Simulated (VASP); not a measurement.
Sm:

```
Sm
1.0
     3.64400    0.00000    0.00000
    -1.82200    3.15580    0.00000
     0.00000    0.00000    5.87600
Sm
2
Direct
  0.33333 0.66667 0.25000
  0.66667 0.33333 0.75000
```

This isn't the form of Sm at room conditions, which is rhombohedral.

Base run:

| Item | Value |
| --- | --- |
| Program | VASP 6.6.1 |
| Functional | r2SCAN |
| Potentials or basis | VASP PAW PBE potentials, release 64 (Sm) |
| Cutoff | 520 eV |
| k mesh | 8 × 8 × 5 |
| Occupations | gaussian, width 0.05 eV |
| Spin | collinear spin, ferromagnetic start |
| Starting moments | [4.3, 4.3] μB |
| Fixed moment | 8.6 μB |
| Hubbard terms | Sm f U = 1.5 eV |

Its results: pressure 4.1 GPa; net moment 8.60 μB per cell; site moments Sm +4.72 μB.

Problem. The run is repeated on the same cell with these changes: fixed moment from 8.6 μB to none; moments at the start from [4.3, 4.3] to [5.0, 5.0]. What comes out?

Solution. Pressure 3.6 GPa; net moment 12.71 μB per cell; site moments Sm +5.52 μB.

Caveats: the magnetic or orbital state may not be the lowest; the cell stands under pressure; the PAW data sets were made with another functional, which shifts forces and pressure a little; the total moment is fixed, so each spin has its own Fermi level and the state may be an excited one (at least some runs).

Timing: of two timed runs behind this (r2SCAN+U single point; inputs of 2 atoms), the shorter took 6.6 min of wall time and the longer 8 min, on one MPI rank of Intel Xeon 6975P-C (Granite Rapids). Launch command: `mpirun -np 1 vasp_std > vasp.out`. The hosts were shared with other jobs.
